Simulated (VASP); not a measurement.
Ru:

```xyz
2
Lattice="2.7058 0.0000 0.0000 -1.3529 2.3433 0.0000 0.0000 0.0000 4.2819" Properties=species:S:1:pos:R:3 pbc="T T T"
Ru    0.0000    1.5622    1.0705
Ru    1.3529    0.7811    3.2114
```

Base run:

| Item | Value |
| --- | --- |
| Program | VASP 6.6.1 |
| Functional | PBEsol |
| Potentials or basis | VASP PAW PBE potentials, release 64 (Ru_pv) |
| Cutoff | 400 eV |
| k mesh | 14 × 14 × 8 |
| Occupations | fermi-dirac, width 0.05 eV |
| Spin | no spin polarisation |

Its results: band gap on the k mesh zero (bands 14 and 15 overlap by 3.15 eV); pressure -7.1 GPa.

**Question.** The run is repeated on the same cell with these changes: cutoff from 400 eV to 500 eV; further incar settings from ALGO = Normal; EDIFF = 1e-08; NBANDS = 21 to ALGO = Normal; EDIFF = 1e-06; NBANDS = 21. What comes out?

**Answer.** Band gap on the k mesh zero (bands 14 and 15 overlap by 3.15 eV); pressure -6.2 GPa.

Caveats: the cell stands under tension; the PAW data sets were made with another functional, which shifts forces and pressure a little.

Time and hardware: of two timed runs behind this (inputs of 2 atoms), the shorter took 40 s of wall time and the longer 42 s, on one MPI rank of Intel Xeon 8481C. Among them: PBEsol single point, 42 s. Launch command: `mpirun -np 1 vasp_std > vasp.out`. The hosts were shared, so the times are rough.
